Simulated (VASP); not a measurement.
# Ge2Sb (F-43m) in VASP: further runs, part 2 of 2

VASP 6.6.1.

## 3. Single point, PBE

This run uses another cell than the first one, of 25.92 Å³/atom.

The input, INCAR:

```
SYSTEM = Ge2Sb
  PREC = Accurate
  ENCUT = 500
  EDIFF = 1E-6
  ISMEAR = 0
  SIGMA = 0.1
  LREAL = .FALSE.
  LASPH = .TRUE.
  NELM = 120
  ALGO = Normal
  ISIF = 2
  LWAVE = .FALSE.
  LCHARG = .FALSE.
  GGA = PE
  NBANDS = 24
  GGA_COMPAT = .FALSE.
```

The input, KPOINTS:

```
regular mesh
0
G
  4 4 4
  0 0 0
```

The input, POSCAR:

```
Ge2Sb
1.0
    0.0000000000      3.3877780113      3.3877780113
    3.3877780113      0.0000000000      3.3877780113
    3.3877780113      3.3877780113      0.0000000000
Ge Sb
2 1
Direct
    0.7500000000      0.7500000000      0.7500000000
    0.5000000000      0.5000000000      0.5000000000
    0.0000000000      0.0000000000      0.0000000000
```

Potentials or basis: VASP PAW PBE potentials, release 64 (Ge_d, Sb).

Started as:

```sh
> cat potpaw_PBE.64/Ge_d/POTCAR potpaw_PBE.64/Sb/POTCAR > POTCAR
> mpirun -np 1 vasp_std > vasp.out
```

OUTCAR:

```text
SYSTEM = Ge2Sb
   PREC = Accurate
   ENCUT = 500
   EDIFF = 1E-6
   ISMEAR = 0
   LREAL = .FALSE.
   LASPH = .TRUE.
   NELM = 120
   ISIF = 2
   GGA = PE

 ion  position               nearest neighbor table
   1  0.750  0.750  0.750-   3 2.93   3 2.93   3 2.93   3 2.93
   2  0.500  0.500  0.500-
   3  0.000  0.000  0.000-   1 2.93   1 2.93   1 2.93   1 2.93

  LATTYP: Found a face centered cubic cell.
 ALAT       =     6.7755560226

  Lattice vectors:

 A1 = (   0.0000000000,   3.3877780113,   3.3877780113)
 A2 = (   3.3877780113,   0.0000000000,   3.3877780113)
 A3 = (   3.3877780113,   3.3877780113,   0.0000000000)

Analysis of symmetry for initial positions (statically):
=====================================================================
 Subroutine PRICEL returns:
 Original cell was already a primitive cell.

 Routine SETGRP: Setting up the symmetry group for a
 face centered cubic supercell.

 Subroutine GETGRP returns: Found 24 space group operations
 (whereof 24 operations were pure point group operations)
 out of a pool of 48 trial point group operations.

The static configuration has the point symmetry T_d .

Analysis of symmetry for dynamics (positions and initial velocities):
=====================================================================
 Subroutine PRICEL returns:
 Original cell was already a primitive cell.

 Routine SETGRP: Setting up the symmetry group for a
 face centered cubic supercell.

 Subroutine GETGRP returns: Found 24 space group operations
 (whereof 24 operations were pure point group operations)
 out of a pool of 48 trial point group operations.

The dynamic configuration has the point symmetry T_d .

 Subroutine INISYM returns: Found 24 space group operations
 (whereof 24 operations are pure point group operations),
 and found     1 'primitive' translations

[... 94 lines left out ...]
   ISMEAR =     0;   SIGMA  =   0.10  broadening in eV -4-tet -1-fermi 0-gaus
   EFERMI_NEDOS =   21; number of points for ismear=-14 and -15
   IALGO  =     38    algorithm
   IMIX   =      4    mixing-type and parameters
     AMIX     =   0.40;   BMIX     =  1.00
     AMIX_MAG =   1.60;   BMIX_MAG =  1.00
  volume/ion in A,a.u.               =      25.92       174.92
  Fermi-wavevector in a.u.,A,eV,Ry     =   1.230234  2.324806 20.592100  1.513477
  Thomas-Fermi vector in A             =   2.365091
   LORBIT       =      0    0 simple, 1 ext, 2 COOP (PROOUT), +10 PAW based schemes
   GGA     = PE    functional components
   LHFCALC =     F    Hartree Fock is set to
   AEXX    =    0.0000 exact exchange contribution
   IVDW    =     0    specifies the selected vdW correction
   LEPSILON=     F    determine dielectric tensor
   LRPA    =     F    only Hartree local field effects (RPA)
 non-spin polarized calculation
 Gauss-broadening in eV      SIGMA  =   0.10
  energy-cutoff  :      500.00
  volume of cell :       77.76
 maximum number of plane-waves:      1996
 NGX is ok and might be reduce to    36

 number of electron      33.0000027 magnetization

 Free energy of the ion-electron system (eV)
  ---------------------------------------------------
  ext. energy  EPLUGINS =         0.00000000
  ---------------------------------------------------
  free energy    TOTEN  =       -12.07218893 eV

  energy without entropy =      -12.05901816  energy(sigma->0) =      -12.06560355

 E-fermi :   5.4932     XC(G=0):  -9.7842

 val. band max:        5.0158283296   @ k =   0.5000   0.2500   0.0000
 cond. band min:       5.5198533673   @ k =  -0.2500   0.5000   0.2500
 fundamental gap:      0.5040250377
 Fermi energy:         5.4932497956

 k-point     1 :       0.0000    0.0000    0.0000
  band No.  band energies     occupation
      1     -19.1847      2.00000
      2     -19.1847      2.00000
      3     -19.1847      2.00000
      4     -19.1793      2.00000
      5     -19.1793      2.00000
      6     -19.0565      2.00000
[... 205 lines left out ...]
     23      13.7458      0.00000
     24      13.8602      0.00000

------------------------ aborting loop because EDIFF is reached ----------------------------------------

  FORCE on cell =-STRESS in cart. coord.  units (eV):
  Direction    XX          YY          ZZ          XY          YZ          ZX
  --------------------------------------------------------------------------------------
  -------------------------------------------------------------------------------------
  Total       -0.1226723     -0.1226723     -0.1226723     -0.0000000     -0.0000000      0.0000000
  in kB       -2.5274476     -2.5274476     -2.5274476     -0.0000000     -0.0000000      0.0000000
  external PRESSURE =      -2.5274476 kB  Pullay stress =       0.0000000 kB

 VOLUME and BASIS-vectors are now :
 -----------------------------------------------------------------------------
  energy-cutoff  :      500.00
  volume of cell :       77.76
      direct lattice vectors                 reciprocal lattice vectors
     0.000000000  3.387778011  3.387778011    -0.147589363  0.147589363  0.147589363
     3.387778011  0.000000000  3.387778011     0.147589363 -0.147589363  0.147589363
     3.387778011  3.387778011  0.000000000     0.147589363  0.147589363 -0.147589363

 POSITION                                       TOTAL-FORCE (eV/Angst)
 -----------------------------------------------------------------------------------
      5.08167      5.08167      5.08167        -0.000000      0.000000      0.000000
      3.38778      3.38778      3.38778         0.000000      0.000000      0.000000
      0.00000      0.00000      0.00000        -0.000000     -0.000000     -0.000000
 -----------------------------------------------------------------------------------
    total drift:                               -0.000000     -0.000000     -0.000000

  FREE ENERGIE OF THE ION-ELECTRON SYSTEM (eV)
  ---------------------------------------------------
  free  energy   TOTEN  =       -12.0721889335 eV

  energy  without entropy=      -12.0590181607  energy(sigma->0) =      -12.06560355
```

OSZICAR:

```text
N       E                     dE             d eps       ncg     rms          rms(c)
DAV:   1     0.245641012416E+03    0.24564E+03   -0.15373E+04   448   0.281E+03
DAV:   2     0.273323773505E+02   -0.21831E+03   -0.21036E+03   384   0.652E+02
DAV:   3    -0.105467945169E+02   -0.37879E+02   -0.37135E+02   464   0.150E+02
DAV:   4    -0.120897203337E+02   -0.15429E+01   -0.15419E+01   432   0.353E+01
DAV:   5    -0.121249921865E+02   -0.35272E-01   -0.35271E-01   432   0.609E+00    0.253E+00
DAV:   6    -0.120812162342E+02    0.43776E-01   -0.35135E-02   552   0.382E+00    0.145E+00
DAV:   7    -0.120720365583E+02    0.91797E-02   -0.28962E-02   472   0.212E+00    0.268E-01
DAV:   8    -0.120719759769E+02    0.60581E-04   -0.53521E-03   472   0.172E+00    0.889E-02
DAV:   9    -0.120721431300E+02   -0.16715E-03   -0.10442E-03   464   0.904E-01    0.544E-02
DAV:  10    -0.120721759391E+02   -0.32809E-04   -0.16172E-04   448   0.140E-01    0.179E-02
DAV:  11    -0.120721871194E+02   -0.11180E-04   -0.28655E-05   488   0.816E-02    0.612E-03
DAV:  12    -0.120721888187E+02   -0.16993E-05   -0.11077E-05   448   0.381E-02    0.469E-03
DAV:  13    -0.120721889335E+02   -0.11482E-06   -0.12284E-06   304   0.212E-02
   1 F= -.12072189E+02 E0= -.12065604E+02  d E =-.131708E-01
```

stdout:

```text
POSCAR found type information on POSCAR GeSb
 POSCAR found :  2 types and       3 ions
 scaLAPACK will be used
 LDA part: xc-table for (Slater+PW92), standard interpolation
 POSCAR, INCAR and KPOINTS ok, starting setup
 FFT: planning ... GRIDC
 FFT: planning ... GRID_SOFT
 FFT: planning ... GRID
 WAVECAR not read
 entering main loop
```

Wall time 18 s (1 thread of Intel Xeon (Emerald Rapids), shared host); peak memory 0.2 GiB.

Results:

```yaml
Free_energy: -12.0722 eV
Pressure: -0.3 GPa
Band_gap_on_the_k_mesh: zero (an odd number of electrons rules out a gap without spin polarisation)
```

Caveat: the k points lie up to 0.40 Å⁻¹ apart, too coarse for converged energies and pressures of a metal; spin-orbit coupling is left out, which moves the levels of the heavy elements; an odd number of electrons without spin polarisation forces a metal; a magnetic or distorted state may lie lower.

The gap in the log of VASP goes by the Fermi energy; the results here count the filled bands.